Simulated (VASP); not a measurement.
# Ni (Fm-3m) in VASP: a series of runs

Aim: see how the results for Ni move with the level of theory and the settings. Levels: r2SCAN, PBE. Tasks: single point.

All numbers are computed with VASP 6.6.1; they aren't measurements. Logs are shortened: lines on timing, memory, paths and dates and some standing lists are left out, and cuts for length are marked.

### Step 1. The cell of the first run

The structure is cubic, space group Fm-3m (No. 225). Conventional cell: a = 3.559 Å, b = 3.559 Å, c = 3.559 Å, α = 90.00°, β = 90.00°, γ = 90.00°. Within 3.3 Å of Ni (site symmetry m-3m) lie 12 Ni at 2.52 Å.

### Step 2. Single point, r2SCAN

Input file POSCAR:

```
Ni
1.0
    0.0000000000      1.7796051196      1.7796051196
    1.7796051196      0.0000000000      1.7796051196
    1.7796051196      1.7796051196      0.0000000000
Ni
1
Direct
    0.0000000000      0.0000000000      0.0000000000
```

Input file INCAR.step1:

```
PREC = Accurate
ENCUT = 520
ISMEAR = -1
SIGMA = 0.1
LREAL = F
LASPH = T
NELM = 100
NBANDS = 11
GGA = PE
ALGO = Normal
EDIFF = 1E-4
LWAVE = T
LCHARG = F
```

Input file INCAR.step2:

```
PREC = Accurate
ENCUT = 520
EDIFF = 1E-7
ISMEAR = -1
SIGMA = 0.1
LREAL = F
LASPH = T
NELM = 100
ALGO = Normal
ISIF = 2
LWAVE = F
LCHARG = T
METAGGA = R2SCAN
LMIXTAU = T
LELF = T
LVHAR = T
NBANDS = 11
ISTART = 1
```

Input file KPOINTS:

```
Automatic mesh
0
Gamma
  16 16 16
```

Potentials or basis: VASP PAW PBE potentials, release 64 (Ni).

The run is started by

```
cat potpaw_PBE.64/Ni/POTCAR > POTCAR
cp INCAR.step1 INCAR
mpirun -np 1 vasp_std > vasp.out
cp INCAR.step2 INCAR
mpirun -np 1 vasp_std > vasp.out
```

OUTCAR:

```text
PREC = Accurate
   ENCUT = 520
   EDIFF = 1E-7
   ISMEAR = -1
   LREAL = F
   LASPH = T
   NELM = 100
   ISIF = 2
   METAGGA = R2SCAN
   ISTART = 1

 ion  position               nearest neighbor table
   1  0.000  0.000  0.000-

  LATTYP: Found a face centered cubic cell.
 ALAT       =     3.5592102392

  Lattice vectors:

 A1 = (   0.0000000000,   1.7796051196,   1.7796051196)
 A2 = (   1.7796051196,   0.0000000000,   1.7796051196)
 A3 = (   1.7796051196,   1.7796051196,   0.0000000000)

Analysis of symmetry for initial positions (statically):
=====================================================================
 Subroutine PRICEL returns:
 Original cell was already a primitive cell.

 Routine SETGRP: Setting up the symmetry group for a
 face centered cubic supercell.

 Subroutine GETGRP returns: Found 48 space group operations
 (whereof 48 operations were pure point group operations)
 out of a pool of 48 trial point group operations.

The static configuration has the point symmetry O_h .

Analysis of symmetry for dynamics (positions and initial velocities):
=====================================================================
 Subroutine PRICEL returns:
 Original cell was already a primitive cell.

 Routine SETGRP: Setting up the symmetry group for a
 face centered cubic supercell.

 Subroutine GETGRP returns: Found 48 space group operations
 (whereof 48 operations were pure point group operations)
 out of a pool of 48 trial point group operations.

The dynamic configuration has the point symmetry O_h .

 Subroutine INISYM returns: Found 48 space group operations
 (whereof 48 operations are pure point group operations),
 and found     1 'primitive' translations

----------------------------------------------------------------------------------------

                                     Primitive cell

  volume of cell :      11.2720

  direct lattice vectors                    reciprocal lattice vectors
     0.000000000  1.779605120  1.779605120    -0.280961206  0.280961206  0.280961206
     1.779605120  0.000000000  1.779605120     0.280961206 -0.280961206  0.280961206
     1.779605120  1.779605120  0.000000000     0.280961206  0.280961206 -0.280961206

  length of vectors
     2.516741696  2.516741696  2.516741696     0.486639083  0.486639083  0.486639083

  position of ions in fractional coordinates (direct lattice)
     0.000000000  0.000000000  0.000000000
[... 79 lines left out ...]
   NSW    =      0    number of steps for IOM
   IBRION =     -1    ionic relax: 0-MD 1-quasi-New 2-CG
   NFREE  =      0    steps in history (QN), initial steepest desc. (CG)
   ISIF   =      2    stress and relaxation
   ISYM   =      2    0-nonsym 1-usesym 2-fastsym
   POTIM  = 0.5000    time-step for ionic-motion
   TEBEG  =    0.0;   TEEND  =   0.0 temperature during run
   PSTRESS=    0.0 pullay stress
   NELECT =      10.0000    total number of electrons
   NUPDOWN=      -1.0000    fix difference up-down
   EMIN   =  10.00;   EMAX   =-10.00  energy-range for DOS
   EFERMI =   0.00;   METHOD = LEGACY
   ISMEAR =    -1;   SIGMA  =   0.10  broadening in eV -4-tet -1-fermi 0-gaus
   EFERMI_NEDOS =   21; number of points for ismear=-14 and -15
   IALGO  =     38    algorithm
   IMIX   =      4    mixing-type and parameters
     AMIX     =   0.40;   BMIX     =  1.00
     AMIX_MAG =   1.60;   BMIX_MAG =  1.00
  volume/ion in A,a.u.               =      11.27        76.07
  Fermi-wavevector in a.u.,A,eV,Ry     =   1.573045  2.972624 33.667222  2.474471
  Thomas-Fermi vector in A             =   2.674388
   LORBIT       =      0    0 simple, 1 ext, 2 COOP (PROOUT), +10 PAW based schemes
   METAGGA = R2SCAN    functional components
   LHFCALC =     F    Hartree Fock is set to
   AEXX    =    0.0000 exact exchange contribution
   IVDW    =     0    specifies the selected vdW correction
   LEPSILON=     F    determine dielectric tensor
   LRPA    =     F    only Hartree local field effects (RPA)
 non-spin polarized calculation
  energy-cutoff  :      520.00
  volume of cell :       11.27
 maximum number of plane-waves:       316
   NGX =  9   NGY =  9   NGZ =  9

 number of electron      10.0000004 magnetization

 Free energy of the ion-electron system (eV)
  ---------------------------------------------------
  ext. energy  EPLUGINS =         0.00000000
  ---------------------------------------------------
  free energy    TOTEN  =       -11.83273421 eV

  energy without entropy =      -11.74343432  energy(sigma->0) =      -11.78808426

 E-fermi :   8.4924     XC(G=0): -14.1122

 val. band max:        8.4851506729   @ k =   0.4375   0.3750   0.0000
 cond. band min:       8.4942413991   @ k =  -0.3750   0.3750   0.1250
 fundamental gap:      0.0090907263
 Fermi energy:         8.4924292951

 k-point     1 :       0.0000    0.0000    0.0000
  band No.  band energies     occupation
      1      -0.4210      2.00000
      2       6.6994      2.00000
      3       6.6995      2.00000
      4       6.6995      2.00000
      5       7.6830      1.99939
      6       7.6830      1.99939
      7      32.9197      0.00000
      8      36.9658      0.00000
      9      36.9658      0.00000
     10      36.9658      0.00000
     11      39.6103      0.00000
[... 309 lines left out ...]
 k-point    24 :      -0.0625    0.0625    0.0000
  band No.  band energies     occupation
      1      -0.0107      2.00000
      2       6.5835      2.00000
      3       6.7824      2.00000
      4       6.7974      2.00000
      5       7.6006      1.99973
      6       7.6995      1.99928
      7      31.4587      0.00000
      8      33.2273      0.00000
      9      35.6297      0.00000
     10      37.5356      0.00000
     11      39.7929      0.00000

 [... further k-points ...]

------------------------ aborting loop because EDIFF is reached ----------------------------------------

  FORCE on cell =-STRESS in cart. coord.  units (eV):
  Direction    XX          YY          ZZ          XY          YZ          ZX
  --------------------------------------------------------------------------------------
  -------------------------------------------------------------------------------------
  Total       -1.0012317     -1.0012317     -1.0012317     -0.0000000      0.0000000      0.0000000
  in kB     -142.3128833   -142.3128833   -142.3128833     -0.0000000      0.0000000      0.0000000
  external PRESSURE =    -142.3128833 kB  Pullay stress =       0.0000000 kB

 VOLUME and BASIS-vectors are now :
 -----------------------------------------------------------------------------
  energy-cutoff  :      520.00
  volume of cell :       11.27
      direct lattice vectors                 reciprocal lattice vectors
     0.000000000  1.779605120  1.779605120    -0.280961206  0.280961206  0.280961206
     1.779605120  0.000000000  1.779605120     0.280961206 -0.280961206  0.280961206
     1.779605120  1.779605120  0.000000000     0.280961206  0.280961206 -0.280961206

 POSITION                                       TOTAL-FORCE (eV/Angst)
 -----------------------------------------------------------------------------------
      0.00000      0.00000      0.00000         0.000000      0.000000      0.000000
 -----------------------------------------------------------------------------------
    total drift:                               -0.000000     -0.000000     -0.000000

  FREE ENERGIE OF THE ION-ELECTRON SYSTEM (eV)
  ---------------------------------------------------
  free  energy   TOTEN  =       -11.8327342069 eV

  energy  without entropy=      -11.7434343156  energy(sigma->0) =      -11.78808426
```

It took 75 s on 1 thread of AMD EPYC 7R13 (Zen 3), shared host; peak memory 0.11 GiB.

Results:

| Item | Value |
| --- | --- |
| Free energy | -11.8327 eV |
| Pressure | -14.2 GPa |
| Band gap on the k mesh | zero (bands 5 and 6 overlap by 1.01 eV) |

Levels at points of the mesh, in eV from the Fermi level:
| k point | band 1 | band 2 | band 3 | band 4 | band 5 | band 6 | band 7 | band 8 | band 9 | band 10 |
| --- | --- | --- | --- | --- | --- | --- | --- | --- | --- | --- |
| (0.00, 0.00, 0.00) | -8.91 | -1.79 | -1.79 | -1.79 | -0.81 | -0.81 | 24.43 | 28.47 | 28.47 | 28.47 |
| (0.50, 0.00, 0.00) | -4.35 | -1.88 | -1.88 | -0.09 | -0.05 | -0.05 | 6.09 | 22.95 | 25.47 | 25.47 |
| (0.50, 0.50, 0.00) | -4.23 | -3.61 | -0.12 | 0.16 | 0.16 | 2.70 | 9.57 | 15.44 | 15.44 | 20.09 |

Caveat: the cell stands under tension; the PAW data sets were made with another functional, which shifts forces and pressure a little; the run has no spin polarisation.

### Step 3. Single point, PBE

This run uses another cell than the first one, of 10.19 Å³/atom.

Input file INCAR:

```
SYSTEM = Ni
PREC = Accurate
ENCUT = 520
EDIFF = 1E-6
ISMEAR = -1
SIGMA = 0.06122561905347299
LREAL = .False.
LASPH = .True.
NELM = 100
ALGO = Normal
ISIF = 2
LWAVE = .False.
LCHARG = .False.
GGA = PE
NBANDS = 11
```

Input file KPOINTS:

```
Automatic mesh
0
Gamma
  53 53 53
  0 0 0
```

Input file POSCAR:

```
Ni
1.0
    0.0000000000      1.7206339373      1.7206339373
    1.7206339373      0.0000000000      1.7206339373
    1.7206339373      1.7206339373      0.0000000000
Ni
1
Direct
    0.0000000000      0.0000000000      0.0000000000
```

Potentials or basis: VASP PAW PBE potentials, release 64 (Ni).

The run is started by

```
cat potpaw_PBE.64/Ni/POTCAR > POTCAR
mpirun -np 1 vasp_std > vasp.out
```

It took 4 min on 1 thread of AMD EPYC 7R13 (Zen 3), shared host; peak memory 0.47 GiB.

It converged, with:

```yaml
Free_energy: -5.4081 eV
Pressure: 14.3 GPa
Band_gap_on_the_k_mesh: zero (bands 5 and 6 overlap by 1.07 eV)
```

Levels at points of the mesh, in eV from the Fermi level:
```csv
k point,band 2,band 3,band 4,band 5,band 6,band 7,band 8,band 9
"(0.00, 0.00, 0.00)",-2.04,-2.04,-2.04,-0.83,-0.83,24.38,28.82,28.82
```

Caveat: the cell stands under pressure; the run has no spin polarisation. Spin polarisation is off, so any magnetic state and its effect on volume and gap are missing.

### Step 4. Single point, PBE

This run uses another cell than the first one, of 10.40 Å³/atom.

Input file INCAR:

```
PREC = Accurate
ENCUT = 520
EDIFF = 1E-6
ISMEAR = -1
SIGMA = 0.06122561905347299
LREAL = False
LASPH = True
NELM = 100
ALGO = Normal
ISIF = 2
LWAVE = False
LCHARG = True
GGA = PE
LELF = True
LVHAR = True
NBANDS = 11
```

Input file KPOINTS:

```
regular mesh
0
Gamma
  53 53 53
```

Input file POSCAR:

```
Ni
1.0
    0.0000000000      1.7327514770      1.7327514770
    1.7327514770      0.0000000000      1.7327514770
    1.7327514770      1.7327514770      0.0000000000
Ni
1
Direct
    0.0000000000      0.0000000000      0.0000000000
```

The run is started by

```
cat potpaw_PBE.64/Ni/POTCAR > POTCAR
mpirun -np 1 vasp_std > vasp.out
```

It took 4.2 min on 1 thread of AMD EPYC 7R13 (Zen 3), shared host; peak memory 0.47 GiB.

The run converged. Its results:

```yaml
Free_energy: -5.4237 eV
Pressure: 8.9 GPa
Band_gap_on_the_k_mesh: zero (bands 5 and 6 overlap by 1.03 eV)
```

Levels at points of the mesh, in eV from the Fermi level:
```tsv
k point	band 3	band 4	band 5	band 6	band 7	band 8
(0.00, 0.00, 0.00)	-1.98	-1.98	-0.81	-0.81	24.20	28.48
```

Caveat: the cell stands under pressure; the run has no spin polarisation. Spin polarisation is off, so any magnetic state and its effect on volume and gap are missing.

### Step 5. Summary

| level | cell | k mesh | smearing | gap on the mesh (eV) | pressure (GPa) |
| --- | --- | --- | --- | --- | --- |
| r2SCAN | a = 2.517 Å, angles 60.0°, 1 atom | 16 × 16 × 16 | fermi-dirac 0.1 eV | none | -14.2 |
| PBE | a = 2.433 Å, angles 60.0°, 1 atom | 53 × 53 × 53 | fermi-dirac 0.0612256 eV | none | 14.3 |
| PBE | a = 2.450 Å, angles 60.0°, 1 atom | 53 × 53 × 53 | fermi-dirac 0.0612256 eV | none | 8.9 |

Alike in all rows: task single point; potentials or basis VASP PAW PBE potentials, release 64 (Ni); no spin polarisation; cutoff (eV) 520.

Caveats: the run has no spin polarisation; the cell stands under pressure (at least some runs); the cell stands under tension (at least some runs); the PAW data sets were made with another functional, which shifts forces and pressure a little (at least some runs).

Absolute energies hang on the potentials; compare differences alone.
